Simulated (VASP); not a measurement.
# AlNi (CsCl type) (Pm-3m) in VASP: relaxation of cell and atoms with LDA

Aim: the relaxation of cell and atoms of AlNi (CsCl type) with LDA.

Program: VASP 6.6.1. These are calculated values, not measurements. Logs are shortened: lines on timing, memory, paths and dates and some standing lists are left out, and cuts for length are marked.

## (1) The cell of the first run

Symmetry: Pm-3m, No. 221, cubic system. The conventional cell has a = 2.800 Å, b = 2.800 Å, c = 2.800 Å, α = 90.00°, β = 90.00°, γ = 90.00°. Ni (site symmetry m-3m) has 8 Al at 2.42 Å and 6 Ni at 2.80 Å within 3.2 Å. Within 3.2 Å of Al (site symmetry m-3m) lie 8 Ni at 2.42 Å and 6 Al at 2.80 Å.

## (2) Relaxation of cell and atoms, LDA

File INCAR:

```
PREC = Accurate
ENCUT = 600
EDIFF = 1E-7
ISMEAR = -1
SIGMA = 0.1
LREAL = F
LASPH = T
NELM = 120
ALGO = Normal
ISIF = 3
LWAVE = F
LCHARG = F
IBRION = 2
NSW = 60
EDIFFG = -0.005
GGA_COMPAT = F
NELMIN = 4
```

File KPOINTS:

```
regular mesh
0
Gamma
  15 15 15
```

File POSCAR:

```
AlNi
1.0
    2.7995064354      0.0000000000      0.0000000000
    0.0000000000      2.7995064354      0.0000000000
    0.0000000000      0.0000000000      2.7995064354
Ni Al
1 1
Direct
    0.0000000000      0.0000000000      0.0000000000
    0.5000000000      0.5000000000      0.5000000000
```

Potentials or basis: VASP PAW LDA potentials, release 64 (Ni, Al).

Started as:

```console
$ cat potpaw_LDA.64/Ni/POTCAR potpaw_LDA.64/Al/POTCAR > POTCAR
$ mpirun -np 1 vasp_std > vasp.out
```

OUTCAR:

```text
PREC = Accurate
   ENCUT = 600
   EDIFF = 1E-7
   ISMEAR = -1
   LREAL = F
   LASPH = T
   NELM = 120
   ISIF = 3
   IBRION = 2
   NSW = 60
   EDIFFG = -0.005
   NELMIN = 4

 ion  position               nearest neighbor table
   1  0.000  0.000  0.000-   2 2.42   2 2.42   2 2.42   2 2.42   2 2.42   2 2.42   2 2.42   2 2.42

   2  0.500  0.500  0.500-   1 2.42   1 2.42   1 2.42   1 2.42   1 2.42   1 2.42   1 2.42   1 2.42

  LATTYP: Found a simple cubic cell.
 ALAT       =     2.7995064354

  Lattice vectors:

 A1 = (   2.7995064354,   0.0000000000,   0.0000000000)
 A2 = (   0.0000000000,   2.7995064354,   0.0000000000)
 A3 = (   0.0000000000,   0.0000000000,   2.7995064354)

Analysis of symmetry for initial positions (statically):
=====================================================================
 Subroutine PRICEL returns:
 Original cell was already a primitive cell.

 Routine SETGRP: Setting up the symmetry group for a
 simple cubic supercell.

 Subroutine GETGRP returns: Found 48 space group operations
 (whereof 48 operations were pure point group operations)
 out of a pool of 48 trial point group operations.

The static configuration has the point symmetry O_h .

Analysis of symmetry for dynamics (positions and initial velocities):
=====================================================================
 Subroutine PRICEL returns:
 Original cell was already a primitive cell.

 Routine SETGRP: Setting up the symmetry group for a
 simple cubic supercell.

 Subroutine GETGRP returns: Found 48 space group operations
 (whereof 48 operations were pure point group operations)
 out of a pool of 48 trial point group operations.

The dynamic configuration has the point symmetry O_h .

 Subroutine INISYM returns: Found 48 space group operations
 (whereof 48 operations are pure point group operations),
 and found     1 'primitive' translations

----------------------------------------------------------------------------------------

                                     Primitive cell

  volume of cell :      21.9404

  direct lattice vectors                    reciprocal lattice vectors
     2.799506435  0.000000000  0.000000000     0.357205823  0.000000000  0.000000000
     0.000000000  2.799506435  0.000000000     0.000000000  0.357205823  0.000000000
     0.000000000  0.000000000  2.799506435     0.000000000  0.000000000  0.357205823

  length of vectors
     2.799506435  2.799506435  2.799506435     0.357205823  0.357205823  0.357205823

  position of ions in fractional coordinates (direct lattice)
     0.000000000  0.000000000  0.000000000
     0.500000000  0.500000000  0.500000000

  ion indices of the primitive-cell ions
   primitive index   ion index
                 1           1
                 2           2

----------------------------------------------------------------------------------------

 KPOINTS: regular mesh

Automatic generation of k-mesh.
 Grid dimensions read from file:
 generate k-points for:   15   15   15

 Generating k-lattice:

  Cartesian coordinates                     Fractional coordinates (reciprocal lattice)
     0.023813722  0.000000000  0.000000000     0.066666667  0.000000000  0.000000000
     0.000000000  0.023813722  0.000000000     0.000000000  0.066666667  0.000000000
     0.000000000  0.000000000  0.023813722     0.000000000  0.000000000  0.066666667

  Length of vectors
     0.023813722  0.023813722  0.023813722

  Shift w.r.t. Gamma in fractional coordinates (k-lattice)
     0.000000000  0.000000000  0.000000000

 Subroutine IBZKPT returns following result:
 ===========================================

 Found    120 irreducible k-points:

 Following reciprocal coordinates:
            Coordinates               Weight
  0.000000  0.000000  0.000000      1.000000
  0.066667  0.000000  0.000000      6.000000
  0.133333  0.000000  0.000000      6.000000
  0.200000  0.000000  0.000000      6.000000
  0.266667  0.000000  0.000000      6.000000
  0.333333  0.000000  0.000000      6.000000
[... 16 lines left out ...]
  0.266667  0.200000  0.000000     24.000000
  0.333333  0.200000  0.000000     24.000000
 [... further k-points ...]
   k-points           NKPTS =    120   k-points in BZ     NKDIM =    120   number of bands    NBANDS=     10
   number of dos      NEDOS =    301   number of ions     NIONS =      2
   total plane-waves  NPLWV =  13824
   dimension x,y,z NGX =    24 NGY =   24 NGZ =   24
   dimension x,y,z NGXF=    48 NGYF=   48 NGZF=   48
   ions per type =               1   1
   NGX,Y,Z   is equivalent  to a cutoff of  14.25, 14.25, 14.25 a.u.
   NGXF,Y,Z  is equivalent  to a cutoff of  28.50, 28.50, 28.50 a.u.
 SYSTEM =  unknown system
   PREC   = accura    normal or accurate (medium, high low for compatibility)
   ISTART =      0    job   : 0-new  1-cont  2-samecut
   ICHARG =      2    charge: 1-file 2-atom 10-const
   ISPIN  =      1    spin polarized calculation?
   LNONCOLLINEAR =      F non collinear calculations
   LSORBIT =      F    spin-orbit coupling
   LASPH  =      T    aspherical Exc in radial PAW
   ENCUT  =  600.0 eV  44.10 Ry    6.64 a.u.   5.59  5.59  5.59*2*pi/ulx,y,z
   NELM   =    120;   NELMIN=  4; NELMDL= -5     # of ELM steps
   EDIFF  = 0.1E-06   stopping-criterion for ELM
   LREAL  =      F    real-space projection
   EDIFFG = -.5E-02   stopping-criterion for IOM
   NSW    =     60    number of steps for IOM
   IBRION =      2    ionic relax: 0-MD 1-quasi-New 2-CG
   NFREE  =      1    steps in history (QN), initial steepest desc. (CG)
   ISIF   =      3    stress and relaxation
   ISYM   =      2    0-nonsym 1-usesym 2-fastsym
   POTIM  = 0.5000    time-step for ionic-motion
   TEBEG  =    0.0;   TEEND  =   0.0 temperature during run
   PSTRESS=    0.0 pullay stress
   NELECT =      13.0000    total number of electrons
   NUPDOWN=      -1.0000    fix difference up-down
   EMIN   =  10.00;   EMAX   =-10.00  energy-range for DOS
   EFERMI =   0.00;   METHOD = LEGACY
   ISMEAR =    -1;   SIGMA  =   0.10  broadening in eV -4-tet -1-fermi 0-gaus
   EFERMI_NEDOS =   21; number of points for ismear=-14 and -15
   IALGO  =     38    algorithm
   IMIX   =      4    mixing-type and parameters
     AMIX     =   0.40;   BMIX     =  1.00
     AMIX_MAG =   1.60;   BMIX_MAG =  1.00
  volume/ion in A,a.u.               =      10.97        74.03
  Fermi-wavevector in a.u.,A,eV,Ry     =   1.375016  2.598404 25.724121  1.890670
  Thomas-Fermi vector in A             =   2.500390
   LORBIT       =      0    0 simple, 1 ext, 2 COOP (PROOUT), +10 PAW based schemes
   GGA     = CA    functional components
   LHFCALC =     F    Hartree Fock is set to
   AEXX    =    0.0000 exact exchange contribution
   IVDW    =     0    specifies the selected vdW correction
   LEPSILON=     F    determine dielectric tensor
   LRPA    =     F    only Hartree local field effects (RPA)
 conjugate gradient relaxation of ions
 non-spin polarized calculation
  energy-cutoff  :      600.00
  volume of cell :       21.94
 maximum number of plane-waves:       748
 NGX is ok and might be reduce to    24

--------------------------------------- Ionic step        1  -------------------------------------------

 number of electron      12.9999987 magnetization

 Free energy of the ion-electron system (eV)
  ---------------------------------------------------
  ext. energy  EPLUGINS =         0.00000000
  ---------------------------------------------------
  free energy    TOTEN  =       -12.18964299 eV

  energy without entropy =      -12.16340347  energy(sigma->0) =      -12.17652323

------------------------ aborting loop because EDIFF is reached ----------------------------------------

  FORCE on cell =-STRESS in cart. coord.  units (eV):
  Direction    XX          YY          ZZ          XY          YZ          ZX
  --------------------------------------------------------------------------------------
  -------------------------------------------------------------------------------------
  Total        1.0155086      1.0155086      1.0155086      0.0000000     -0.0000000     -0.0000000
  in kB       74.1565915     74.1565915     74.1565915      0.0000000     -0.0000000     -0.0000000
  external PRESSURE =      74.1565915 kB  Pullay stress =       0.0000000 kB

 VOLUME and BASIS-vectors are now :
 -----------------------------------------------------------------------------
  energy-cutoff  :      600.00
  volume of cell :       21.94
      direct lattice vectors                 reciprocal lattice vectors
     2.799506435  0.000000000  0.000000000     0.357205823  0.000000000  0.000000000
     0.000000000  2.799506435  0.000000000     0.000000000  0.357205823  0.000000000
     0.000000000  0.000000000  2.799506435     0.000000000  0.000000000  0.357205823

 POSITION                                       TOTAL-FORCE (eV/Angst)
 -----------------------------------------------------------------------------------
      0.00000      0.00000      0.00000         0.000000      0.000000      0.000000
      1.39975      1.39975      1.39975         0.000000      0.000000      0.000000
 -----------------------------------------------------------------------------------
    total drift:                                0.000000      0.000000      0.000000

  FREE ENERGIE OF THE ION-ELECTRON SYSTEM (eV)
  ---------------------------------------------------
  free  energy   TOTEN  =       -12.1896429860 eV

  energy  without entropy=      -12.1634034701  energy(sigma->0) =      -12.17652323

--------------------------------------- Ionic step        2  -------------------------------------------

 number of electron      13.0000013 magnetization

 E-fermi :   9.9438     XC(G=0): -12.3663

 val. band max:        9.9409472940   @ k =   0.4000   0.2667   0.2000
 cond. band min:       9.9517496015   @ k =   0.3333   0.1333   0.0667
 fundamental gap:      0.0108023075
 Fermi energy:         9.9437906937

 k-point     1 :       0.0000    0.0000    0.0000
  band No.  band energies     occupation
      1      -1.2525      2.00000
      2       6.6161      2.00000
      3       6.6161      2.00000
      4       8.3329      2.00000
      5       8.3329      2.00000
      6       8.3329      2.00000
      7      15.4546      0.00000
      8      15.4546      0.00000
      9      15.4546      0.00000
     10      18.1953      0.00000

 k-point     2 :       0.0667    0.0000    0.0000
  band No.  band energies     occupation
      1      -1.1699      2.00000
      2       6.6115      2.00000
      3       6.6354      2.00000
      4       8.2966      2.00000
      5       8.2966      2.00000
      6       8.3368      2.00000
      7      14.5899      0.00000
      8      15.5638      0.00000
      9      15.5638      0.00000
     10      18.1992      0.00000
[... 308 lines left out ...]
 POSITION                                       TOTAL-FORCE (eV/Angst)
 -----------------------------------------------------------------------------------
      0.00000      0.00000      0.00000        -0.000000     -0.000000      0.000000
      1.43404      1.43404      1.43404         0.000000      0.000000      0.000000
 -----------------------------------------------------------------------------------
    total drift:                                0.000000      0.000000      0.000000

  FREE ENERGIE OF THE ION-ELECTRON SYSTEM (eV)
  ---------------------------------------------------
  free  energy   TOTEN  =       -12.1921061232 eV

  energy  without entropy=      -12.1641227525  energy(sigma->0) =      -12.17811444

--------------------------------------- Ionic step        3  -------------------------------------------

 number of electron      12.9999995 magnetization

 Free energy of the ion-electron system (eV)
  ---------------------------------------------------
  ext. energy  EPLUGINS =         0.00000000
  ---------------------------------------------------
  free energy    TOTEN  =       -12.20822950 eV

  energy without entropy =      -12.18107875  energy(sigma->0) =      -12.19465413

 E-fermi :  10.4236     XC(G=0): -12.5397

 val. band max:       10.3985017155   @ k =   0.3333   0.1333   0.0000
 cond. band min:      10.4262678399   @ k =   0.4000   0.2667   0.2000
 fundamental gap:      0.0277661244
 Fermi energy:        10.4236180925

 k-point     1 :       0.0000    0.0000    0.0000
  band No.  band energies     occupation
      1      -1.0341      2.00000
      2       6.9182      2.00000
      3       6.9182      2.00000
      4       8.7366      2.00000
      5       8.7366      2.00000
      6       8.7366      2.00000
      7      16.0867      0.00000
      8      16.0867      0.00000
      9      16.0867      0.00000
     10      18.7880      0.00000

 k-point     2 :       0.0667    0.0000    0.0000
  band No.  band energies     occupation
      1      -0.9494      2.00000
      2       6.9143      2.00000
      3       6.9386      2.00000
      4       8.6985      2.00000
      5       8.6985      2.00000
      6       8.7408      2.00000
      7      15.1964      0.00000
      8      16.1986      0.00000
      9      16.1986      0.00000
     10      18.7895      0.00000
[... 308 lines left out ...]
 POSITION                                       TOTAL-FORCE (eV/Angst)
 -----------------------------------------------------------------------------------
      0.00000      0.00000      0.00000        -0.000000     -0.000000      0.000000
      1.41728      1.41728      1.41728         0.000000      0.000000      0.000000
 -----------------------------------------------------------------------------------
    total drift:                                0.000000      0.000000      0.000000

  FREE ENERGIE OF THE ION-ELECTRON SYSTEM (eV)
  ---------------------------------------------------
  free  energy   TOTEN  =       -12.2082295020 eV

  energy  without entropy=      -12.1810787505  energy(sigma->0) =      -12.19465413

 reached required accuracy - stopping structural energy minimisation
```

It took 63 s on 1 thread of Intel Xeon (Emerald Rapids), shared host; peak memory 0.16 GiB.

What came out:

| Quantity | Value |
| --- | --- |
| Free energy | -12.2082 eV |
| Relaxed volume | 11.39 Å³/atom |
| Relaxed cell | a = 2.835 Å, b = 2.835 Å, c = 2.835 Å, α = 90.00°, β = 90.00°, γ = 90.00° |
| Space group after relaxing (to 0.1 Å) | Pm-3m (No. 221) |
| Energy gained by relaxing | 9.3 meV/atom |
| Ionic steps | 3 |
| Pressure after relaxing | -0.1 GPa |
| Band gap on the k mesh | zero (an odd number of electrons rules out a gap without spin polarisation) |

The path:
```tsv
step	energy change (eV)	largest force (eV/Å)	pressure (GPa)	volume (Å³)
1	0.0000	0.0000	7.42	21.94
2	-0.0025	0.0000	-6.11	23.59
3	-0.0186	0.0000	-0.06	22.78
```

Final structure:
```yaml
crystal:
  lattice:
    - [2.83456, 0.00000, 0.00000]
    - [0.00000, 2.83456, 0.00000]
    - [0.00000, 0.00000, 2.83456]
  atoms:
    - { symbol: Ni, position: [0.00000, 0.00000, 0.00000] }
    - { symbol: Al, position: [0.50000, 0.50000, 0.50000] }
```

The gap in the log of VASP goes by the Fermi energy; the results here count the filled bands.